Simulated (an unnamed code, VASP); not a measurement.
RbAl2W3: VASP beside the unnamed code

```xyz
6
Lattice="5.1402 0.0000 0.0000 -2.5701 4.4516 0.0000 0.0000 0.0000 9.0948" Properties=species:S:1:pos:R:3 pbc="T T T"
Rb    0.0000    0.0000    4.5474
Al    0.0000    0.0000    1.2280
Al    0.0000    0.0000    7.8668
W     2.5701    0.0000    0.0000
W    -1.2851    2.2258    0.0000
W     1.2851    2.2258    0.0000
```

Alike in both runs: functional PBE; k mesh 12 × 12 × 4; occupations gaussian, width 0.1 eV; no spin polarisation.

The unnamed code relaxed the structure, and its values are those at the end. VASP's run is a single point on that final structure, the one shown.

|  | VASP | unnamed code |
| --- | --- | --- |
| version | VASP 6.6.1 | unnamed code |
| potentials or method | VASP PAW PBE potentials, release 64 (Rb_sv, Al, W_sv) | scalar-relativistic, plane waves, PAW |
| plane-wave cutoff (eV) | 520 | 420 |
| valence electrons in the cell | 57 | 57 |

VASP gave:

| Item | Value |
| --- | --- |
| gap on the k mesh at the Fermi level (eV) | none |
| pressure (GPa) | 0.2 |

Task: Which values does the unnamed code return?

Result: gap on the k mesh at the Fermi level (eV): none; pressure (GPa): 0.0.

A gap of «none» marks a metal or a gap that the smearing closes. The functional is the same, so the differences come from potentials, cutoffs and numerics.

Neither program's run includes spin-orbit coupling.

Run times:

|  | VASP | unnamed code |
| --- | --- | --- |
| wall time | not given | 118 s |
| run on | 1 core | 1 thread |
| processor | AMD EPYC 7R43 (Zen 3) | Intel Xeon Platinum 8259CL (Skylake/Cascade Lake) |
| launch command | `mpirun -np 1 vasp_std > vasp.out` | `dft run input.yaml --threads 1 --pin off --max-ram 2560MiB --backend cpu --events-out ev --progress --plain --runs-dir out` |

Each time is that of a single run on a host shared with other jobs, which can slow it. The unnamed code's time covers its whole relaxation, of 4 steps. The unnamed code was a development build. These times show the scale of the cost.
